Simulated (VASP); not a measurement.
The system is CeBS2.

```
CELL_PARAMETERS angstrom
3.82092 0.00000 0.00000
-1.91046 3.30902 0.00000
0.00000 -2.20601 6.49767
ATOMIC_POSITIONS crystal
Ce 0.50000 0.00000 0.50000
B 0.00000 0.00000 0.00000
S 0.24146 0.48292 0.72438
S 0.75854 0.51708 0.27562
```

Base run:

- Program: VASP 6.6.1
- Functional: LDA
- Potentials or basis: VASP PAW LDA potentials, release 64 (Ce, B, S)
- Cutoff: 520 eV
- k mesh: 6 × 6 × 6
- Occupations: fermi-dirac, width 0.1 eV
- Spin: no spin polarisation

Its results: band gap on the k mesh zero (an odd number of electrons rules out a gap without spin polarisation); pressure 5.2 GPa; largest force 1.629 eV/Å.

Question: The run is repeated on the same cell with these changes: occupations from fermi-dirac, width 0.1 eV to tetrahedron. What comes out?

Answer: Band gap on the k mesh zero (an odd number of electrons rules out a gap without spin polarisation); pressure 4.6 GPa; largest force 1.573 eV/Å.

Caveats: the cell stands under pressure; spin-orbit coupling is left out, which moves the levels of the heavy elements; the run has no spin polarisation; semilocal functionals describe open f shells poorly, which spoils levels, moments and volumes; forces of over 1 eV/Å act on the atoms, so gaps and moduli don't describe the material at rest; tetrahedron occupations give inexact forces and stress in metals (at least some runs).

Of two timed runs behind this (LDA single point; inputs of 4 atoms), the shorter needed 93 s of wall time and the longer 94 s, on one MPI rank of Intel Xeon 6975P-C (Granite Rapids). Launch command: `mpirun -np 1 vasp_std > vasp.out`. The hosts were shared, so the times are rough.
